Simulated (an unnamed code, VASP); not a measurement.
One calculation of La, two programs

```
La
1.0
     5.57119    0.00000    0.00000
    -2.78560    4.82479    0.00000
     0.00000    0.00000    3.33770
La
3
Direct
  0.00000 0.00000 0.00000
  0.33333 0.66667 0.50000
  0.66667 0.33333 0.50000
```

Alike in both runs: task single point; functional LDA; k mesh 7 × 7 × 10; occupations fermi-dirac, width 0.1 eV; no spin polarisation.

|  | VASP | unnamed code |
| --- | --- | --- |
| version | VASP 6.6.1 | unnamed code |
| potentials or method | VASP PAW LDA potentials, release 64 (La) | plane waves (420 eV) with PAW, scalar-relativistic |
| plane-wave cutoff (eV) | 520 | 420 |
| valence electrons in the cell | 33 | 33 |

The unnamed code gave:

```
pressure (GPa)                                                : 2.8
traceless stress, the component that is largest in VASP (GPa) : 0.13
```

Question: Which values does VASP return?

Answer: Pressure (GPa): 2.7; traceless stress, the component that is largest in VASP (GPa): 0.12.

The unnamed code warns that its potentials were made for another functional, while VASP's fit it. LDA's correlation is that of Perdew and Zunger in VASP and of Perdew and Wang (1992) in the unnamed code.

Spin-orbit coupling is off throughout.
